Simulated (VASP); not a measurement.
# SnSe2 in VASP: a series of runs

SnSe2 is run at these levels: PBE+D3(BJ); tasks: single point.

All numbers are computed with VASP 6.6.1; they aren't measurements. Logs are shortened: lines on timing, memory, paths and dates and some standing lists are left out, and cuts for length are marked.

## (1) The cell of the first run

The cell holds a slab with vacuum, 3 atoms: a = 3.354 Å, b = 3.354 Å, c = 32.000 Å, α = 90.00°, β = 90.00°, γ = 120.00°.

## (2) Single point, PBE+D3(BJ)

File INCAR:

```
SYSTEM = SnSe2
ALGO = Normal
DIPOL = 0.5 0.5 0.500
EDIFF = 1E-6
ENCUT = 400
GGA = PE
GGA_COMPAT = .False.
IDIPOL = 3
ISIF = 2
ISMEAR = 0
IVDW = 12
LASPH = .True.
LCHARG = .True.
LDIPOL = .True.
LELF = .True.
LREAL = .False.
LVACPOTAV = .True.
LVHAR = .True.
LWAVE = .False.
NBANDS = 20
NELM = 120
NELMDL = -8
PREC = Accurate
SIGMA = 0.1
```

File KPOINTS:

```
k-points
0
Gamma
  6 6 1
  0 0 0
```

File POSCAR:

```
SnSe2
1.0
    3.3543298400      0.0000000000      0.0000000000
   -1.6771649200      2.9049348541      0.0000000000
    0.0000000000      0.0000000000     32.0000000000
Sn Se
1 2
Direct
    0.0000000000      0.0000000000      0.5000000000
    0.3333333333      0.6666666667      0.5492049680
    0.3333333333      0.6666666667      0.4507950320
```

Potentials or basis: VASP PAW PBE potentials, release 64 (Sn_d, Se).

The run is started by

```bash
$ cat potpaw_PBE.64/Sn_d/POTCAR potpaw_PBE.64/Se/POTCAR > POTCAR
$ mpirun -np 1 vasp_std > vasp.out
```

OUTCAR:

```text
SYSTEM = SnSe2
   EDIFF = 1E-6
   ENCUT = 400
   GGA = PE
   ISIF = 2
   ISMEAR = 0
   IVDW = 12
   LASPH = .True.
   LREAL = .False.
   NELM = 120
   NELMDL = -8
   PREC = Accurate
 IVDW          = 12

 ion  position               nearest neighbor table
   1  0.000  0.000  0.500-   2 2.50   3 2.50   2 2.50   3 2.50   2 2.50   3 2.50
   2  0.333  0.667  0.549-   1 2.50   1 2.50   1 2.50
   3  0.333  0.667  0.451-   1 2.50   1 2.50   1 2.50

  LATTYP: Found a hexagonal cell.
 ALAT       =     3.3543298400
 C/A-ratio  =     9.5399085738

  Lattice vectors:

 A1 = (   3.3543298400,   0.0000000000,   0.0000000000)
 A2 = (  -1.6771649200,   2.9049348541,   0.0000000000)
 A3 = (   0.0000000000,   0.0000000000,  32.0000000000)

Analysis of symmetry for initial positions (statically):
=====================================================================
 Subroutine PRICEL returns:
 Original cell was already a primitive cell.

 Routine SETGRP: Setting up the symmetry group for a
 hexagonal supercell.

 Subroutine GETGRP returns: Found 12 space group operations
 (whereof 12 operations were pure point group operations)
 out of a pool of 24 trial point group operations.

The static configuration has the point symmetry D_3h.

Analysis of symmetry for dynamics (positions and initial velocities):
=====================================================================
 Subroutine PRICEL returns:
 Original cell was already a primitive cell.

 Routine SETGRP: Setting up the symmetry group for a
 hexagonal supercell.

 Subroutine GETGRP returns: Found 12 space group operations
 (whereof 12 operations were pure point group operations)
 out of a pool of 24 trial point group operations.

The dynamic configuration has the point symmetry D_3h.

 Subroutine INISYM returns: Found 12 space group operations
 (whereof 12 operations are pure point group operations),
 and found     1 'primitive' translations

----------------------------------------------------------------------------------------

                                     Primitive cell

  volume of cell :     311.8115

  direct lattice vectors                    reciprocal lattice vectors
     3.354329840  0.000000000  0.000000000     0.298122143  0.172120899  0.000000000
    -1.677164920  2.904934854  0.000000000     0.000000000  0.344241799  0.000000000
     0.000000000  0.000000000 32.000000000     0.000000000  0.000000000  0.031250000

  length of vectors
     3.354329840  3.354329840 32.000000000     0.344241799  0.344241799  0.031250000

  position of ions in fractional coordinates (direct lattice)
     0.000000000  0.000000000  0.500000000
     0.333333333  0.666666667  0.549204968
     0.333333333  0.666666667  0.450795032

  ion indices of the primitive-cell ions
   primitive index   ion index
                 1           1
                 2           2
                 3           3

----------------------------------------------------------------------------------------

 KPOINTS: k-points

Automatic generation of k-mesh.
 Grid dimensions read from file:
 generate k-points for:    6    6    1

 Generating k-lattice:

  Cartesian coordinates                     Fractional coordinates (reciprocal lattice)
     0.049687024  0.028686817  0.000000000     0.166666667  0.000000000  0.000000000
     0.000000000  0.057373633  0.000000000     0.000000000  0.166666667  0.000000000
     0.000000000  0.000000000  0.031250000     0.000000000  0.000000000  1.000000000

  Length of vectors
     0.057373633  0.057373633  0.031250000

  Shift w.r.t. Gamma in fractional coordinates (k-lattice)
     0.000000000  0.000000000  0.000000000

 Subroutine IBZKPT returns following result:
 ===========================================

 Found      7 irreducible k-points:

 Following reciprocal coordinates:
            Coordinates               Weight
  0.000000  0.000000  0.000000      1.000000
  0.166667 -0.000000  0.000000      6.000000
  0.333333  0.000000  0.000000      6.000000
  0.500000  0.000000  0.000000      3.000000
  0.166667  0.166667  0.000000      6.000000
  0.333333  0.166667  0.000000     12.000000
  0.333333  0.333333  0.000000      2.000000
   k-points           NKPTS =      7   k-points in BZ     NKDIM =      7   number of bands    NBANDS=     20
   number of dos      NEDOS =    301   number of ions     NIONS =      3
   total plane-waves  NPLWV = 120960
   dimension x,y,z NGX =    24 NGY =   24 NGZ =  210
   dimension x,y,z NGXF=    48 NGYF=   48 NGZF=  420
   ions per type =               1   2
   NGX,Y,Z   is equivalent  to a cutoff of  11.89, 11.89, 10.91 a.u.
   NGXF,Y,Z  is equivalent  to a cutoff of  23.79, 23.79, 21.82 a.u.
 SYSTEM =  SnSe2
   PREC   = accura    normal or accurate (medium, high low for compatibility)
   ISTART =      0    job   : 0-new  1-cont  2-samecut
   ICHARG =      2    charge: 1-file 2-atom 10-const
   ISPIN  =      1    spin polarized calculation?
   LNONCOLLINEAR =      F non collinear calculations
   LSORBIT =      F    spin-orbit coupling
   LASPH  =      T    aspherical Exc in radial PAW
   ENCUT  =  400.0 eV  29.40 Ry    5.42 a.u.   5.47  5.47 52.18*2*pi/ulx,y,z
   NELM   =    120;   NELMIN=  2; NELMDL= -8     # of ELM steps
   EDIFF  = 0.1E-05   stopping-criterion for ELM
   LREAL  =      F    real-space projection
   EDIFFG = 0.1E-04   stopping-criterion for IOM
   NSW    =      0    number of steps for IOM
   IBRION =     -1    ionic relax: 0-MD 1-quasi-New 2-CG
   NFREE  =      0    steps in history (QN), initial steepest desc. (CG)
   ISIF   =      2    stress and relaxation
   ISYM   =      2    0-nonsym 1-usesym 2-fastsym
   POTIM  = 0.5000    time-step for ionic-motion
   TEBEG  =    0.0;   TEEND  =   0.0 temperature during run
   PSTRESS=    0.0 pullay stress
   NELECT =      26.0000    total number of electrons
   NUPDOWN=      -1.0000    fix difference up-down
   EMIN   =  10.00;   EMAX   =-10.00  energy-range for DOS
   EFERMI =   0.00;   METHOD = LEGACY
   ISMEAR =     0;   SIGMA  =   0.10  broadening in eV -4-tet -1-fermi 0-gaus
   EFERMI_NEDOS =   21; number of points for ismear=-14 and -15
   IALGO  =     38    algorithm
   IMIX   =      4    mixing-type and parameters
     AMIX     =   0.40;   BMIX     =  1.00
     AMIX_MAG =   1.60;   BMIX_MAG =  1.00
  volume/ion in A,a.u.               =     103.94       701.40
  Fermi-wavevector in a.u.,A,eV,Ry     =   0.715213  1.351556  6.959778  0.511529
  Thomas-Fermi vector in A             =   1.803315
   LORBIT       =      0    0 simple, 1 ext, 2 COOP (PROOUT), +10 PAW based schemes
   GGA     = PE    functional components
   LHFCALC =     F    Hartree Fock is set to
   AEXX    =    0.0000 exact exchange contribution
   IVDW    =    12    specifies the selected vdW correction
   LEPSILON=     F    determine dielectric tensor
   LRPA    =     F    only Hartree local field effects (RPA)
 non-spin polarized calculation
 Gauss-broadening in eV      SIGMA  =   0.10
  energy-cutoff  :      400.00
  volume of cell :      311.81
 maximum number of plane-waves:      5781
 NGX is ok and might be reduce to    24
   NGX = 11   NGY = 11   NGZ =105

 dipolmoment           0.000000      0.000000      0.000000 electrons x Angstroem

 number of electron      26.0000012 magnetization

 dipolmoment           0.000000      0.000000     -0.000000 electrons x Angstroem

 Free energy of the ion-electron system (eV)
  ---------------------------------------------------
  ext. energy  EPLUGINS =         0.00000000
  ---------------------------------------------------
  free energy    TOTEN  =        -8.85636249 eV

  energy without entropy =       -8.85089562  energy(sigma->0) =       -8.85362906

 E-fermi :  -2.4592     XC(G=0):  -2.4244

 val. band max:       -2.4819187984   @ k =   0.5000   0.0000   0.0000
 cond. band min:      -2.3505549687   @ k =   0.0000   0.0000   0.0000
 fundamental gap:      0.1313638298
 Fermi energy:        -2.4591826091

 k-point     1 :       0.0000    0.0000    0.0000
  band No.  band energies     occupation
      1     -25.0062      2.00000
      2     -25.0062      2.00000
      3     -24.8902      2.00000
      4     -24.8475      2.00000
      5     -24.8475      2.00000
      6     -19.3294      2.00000
[... 12 lines left out ...]
     19       2.5006      0.00000
     20       2.6816      0.00000

 k-point     2 :       0.1667   -0.0000    0.0000
  band No.  band energies     occupation
      1     -25.0284      2.00000
      2     -24.9611      2.00000
      3     -24.8998      2.00000
      4     -24.8601      2.00000
      5     -24.8559      2.00000
      6     -18.8926      2.00000
[... 12 lines left out ...]
     19       3.2449      0.00000
     20       3.2658      0.00000

 k-point     3 :       0.3333    0.0000    0.0000
  band No.  band energies     occupation
      1     -25.0772      2.00000
      2     -24.9983      2.00000
      3     -24.8728      2.00000
      4     -24.8691      2.00000
      5     -24.7980      2.00000
      6     -17.7046      2.00000
[... 12 lines left out ...]
     19       3.7322      0.00000
     20       4.4556      0.00000

 k-point     4 :       0.5000    0.0000    0.0000
  band No.  band energies     occupation
      1     -25.1024      2.00000
      2     -25.0447      2.00000
      3     -24.8813      2.00000
      4     -24.8223      2.00000
      5     -24.7673      2.00000
      6     -16.7297      2.00000
[... 12 lines left out ...]
     19       4.7214      0.00000
     20       5.9911      0.00000

 k-point     5 :       0.1667    0.1667    0.0000
  band No.  band energies     occupation
      1     -25.0415      2.00000
      2     -24.9669      2.00000
      3     -24.9213      2.00000
      4     -24.8761      2.00000
      5     -24.8086      2.00000
      6     -18.0682      2.00000
[... 12 lines left out ...]
     19       3.9809      0.00000
     20       4.0474      0.00000

 k-point     6 :       0.3333    0.1667    0.0000
  band No.  band energies     occupation
      1     -25.0548      2.00000
      2     -25.0251      2.00000
      3     -24.9013      2.00000
      4     -24.8687      2.00000
      5     -24.7715      2.00000
      6     -16.8116      2.00000
[... 12 lines left out ...]
     19       4.5710      0.00000
     20       5.7921      0.00000

 k-point     7 :       0.3333    0.3333    0.0000
  band No.  band energies     occupation
      1     -25.0208      2.00000
      2     -24.9998      2.00000
      3     -24.9329      2.00000
      4     -24.9012      2.00000
      5     -24.7713      2.00000
      6     -16.2368      2.00000
[... 12 lines left out ...]
     19       6.3354      0.00000
     20       6.4610      0.00000

------------------------ aborting loop because EDIFF is reached ----------------------------------------

 vacuum level on the upper side and lower side of the slab       (xc-potential included)        -0.133        -0.133

 Edisp (eV)   -0.99539

 E8    (eV) :    -0.4621

  FORCE on cell =-STRESS in cart. coord.  units (eV):
  Direction    XX          YY          ZZ          XY          YZ          ZX
  --------------------------------------------------------------------------------------
  -------------------------------------------------------------------------------------
  Total      14.02479    14.02479    14.14907     0.00000    -0.00000    -0.00000
  in kB      72.06340    72.06340    72.70202     0.00000    -0.00000    -0.00000
  external pressure =       72.28 kB  Pullay stress =        0.00 kB

 VOLUME and BASIS-vectors are now :
 -----------------------------------------------------------------------------
  energy-cutoff  :      400.00
  volume of cell :      311.81
      direct lattice vectors                 reciprocal lattice vectors
     3.354329840  0.000000000  0.000000000     0.298122143  0.172120899  0.000000000
    -1.677164920  2.904934854  0.000000000     0.000000000  0.344241799  0.000000000
     0.000000000  0.000000000 32.000000000     0.000000000  0.000000000  0.031250000

 POSITION                                       TOTAL-FORCE (eV/Angst)
 -----------------------------------------------------------------------------------
      0.00000      0.00000     16.00000         0.000000      0.000000      0.000000
     -0.00000      1.93662     17.57456        -0.000000      0.000000      4.502853
     -0.00000      1.93662     14.42544         0.000000     -0.000000     -4.502853
 -----------------------------------------------------------------------------------
    total drift:                                0.000000     -0.000000     -0.000000

  FREE ENERGIE OF THE ION-ELECTRON SYSTEM (eV)
  ---------------------------------------------------
  free  energy   TOTEN  =        -9.8517511220 eV

  energy  without entropy=       -9.8462842550  energy(sigma->0) =       -9.84901769

 vacuum level on the upper side and lower side of the slab         2.474         2.474
```

It took 50 s on 1 thread of AMD EPYC 9R45 (Zen 5), shared host; peak memory 0.29 GiB.

What came out:

```
Free energy                     : -9.8518 eV
Largest force                   : 4.503 eV/Å
Band gap on the k mesh          : zero (bands 13 and 14 overlap by 0.13 eV)
Dispersion energy per atom      : -0.332 eV
Work function of the upper face : 4.93 eV
Work function of the lower face : 4.93 eV
```

Forces on the atoms (eV/Å):
```
Sn   0.000  0.000  0.000
Se   0.000  0.000  4.503
Se   0.000  0.000 -4.503
```

Caveat: the k points lie up to 0.36 Å⁻¹ apart; spin-orbit coupling is left out, which moves the levels of the heavy elements.

## (3) Single point, PBE+D3(BJ)

This run uses another cell than the first one.

File INCAR:

```
PREC = Accurate
ENCUT = 400
EDIFF = 1E-6
ISMEAR = 0
SIGMA = 0.1
LREAL = F
LASPH = T
NELM = 120
ALGO = Normal
ISIF = 2
LWAVE = F
LCHARG = F
LDIPOL = T
IDIPOL = 3
DIPOL = 0.5 0.5 0.500
GGA = PE
IVDW = 12
NBANDS = 20
GGA_COMPAT = F
NELMDL = -8
```

File KPOINTS:

```
Automatic mesh
0
Gamma
  6 6 1
```

File POSCAR:

```
SnSe2
1.0
    3.7496680617      0.0000000000      0.0000000000
   -1.8748340308      3.2473077972      0.0000000000
    0.0000000000      0.0000000000     32.0000000000
Sn Se
1 2
Direct
    0.0000000000      0.0000000000      0.5000000000
    0.3333333333      0.6666666667      0.5540790672
    0.3333333333      0.6666666667      0.4459209328
```

Potentials or basis: VASP PAW PBE potentials, release 64 (Sn_d, Se).

The run is started by

```bash
$ cat potpaw_PBE.64/Sn_d/POTCAR potpaw_PBE.64/Se/POTCAR > POTCAR
$ mpirun -np 1 vasp_std > vasp.out
```

It took 47 s on 1 thread of AMD EPYC 9R45 (Zen 5), shared host; peak memory 0.31 GiB.

Results (log left out):

| Quantity | Value |
| --- | --- |
| Free energy | -11.8151 eV |
| Largest force | 0.015 eV/Å |
| Band gap on the k mesh | zero (bands 13 and 14 overlap by 0.03 eV) |
| Dispersion energy per atom | -0.254 eV |

Forces in eV/Å, atoms in the order of the input:
```
Sn   0.000  0.000  0.000
Se   0.000  0.000  0.015
Se   0.000  0.000 -0.015
```

Levels at points of the mesh, in eV from the Fermi level:
```tsv
k point	band 11	band 12	band 13	band 14	band 15	band 16
(0.00, 0.00, 0.00)	-0.75	0.03	0.03	0.60	3.67	4.21
(0.50, 0.00, 0.00)	-2.26	-0.71	-0.57	0.01	2.28	3.98
```

Caveat: spin-orbit coupling is left out, which moves the levels of the heavy elements.
